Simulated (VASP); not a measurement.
The system is Sr2AlO.

```
Sr Al O
1.0
     5.00332    0.00000    0.00000
    -2.50166    4.33300    0.00000
     0.00000    0.00000    4.14078
Sr Al O
2 1 1
Direct
  0.33333 0.66667 0.50000
  0.66667 0.33333 0.50000
  0.00000 0.00000 0.00000
  0.00000 0.00000 0.50000
```

The cell was generated, and may not be a known phase.

| Quantity | Value |
| --- | --- |
| Program | VASP 6.6.1 |
| Task | relaxation of cell and atoms |
| Functional | PBE |
| Potentials or basis | VASP PAW PBE potentials, release 64 (Sr_sv, Al, O_h) |
| Cutoff | 1340 eV |
| k mesh | 5 × 5 × 5 |
| Occupations | gaussian, width 0.2 eV |
| Spin | no spin polarisation |

At the start: pressure 0.1 GPa; volume 22.44 Å³/atom.

Task: Where does the relaxation end?

Result: Over 7 steps the energy falls by 193.4 meV/atom and the volume is 25.58 Å³/atom (+14.0 %); space group P6/mmm (No. 191, to 0.1 Å) before and after.

Step by step:
```csv
step,energy change (eV),largest force (eV/Å),pressure (GPa),volume (Å³)
1,0.0000,0.0000,0.06,89.77
2,-0.4755,0.0000,1.55,89.56
3,-0.6073,0.0000,4.49,88.94
4,-0.7619,0.0000,0.75,98.51
5,-0.7719,0.0000,-0.41,102.68
6,-0.7722,0.0000,-0.27,102.14
7,-0.7736,0.0000,0.09,102.34
```

Final structure:
```
Sr Al O
1.0
     5.70071    0.00000    0.00000
    -2.85036    4.93696    0.00000
     0.00000    0.00000    3.63611
Sr Al O
2 1 1
Cartesian
  0.0000 3.2913 1.8181
  2.8504 1.6457 1.8181
  -2.8504 4.9370 0.0000
  -2.8504 4.9370 1.8181
```

Timing: the PBE cell relaxation behind this (4 atoms in its input) needed 10 min on one MPI rank of Intel Xeon Platinum 8259CL (Skylake/Cascade Lake). Command: `mpirun -np 1 vasp_std > vasp.out`. The host was shared with other jobs, which can slow a run.
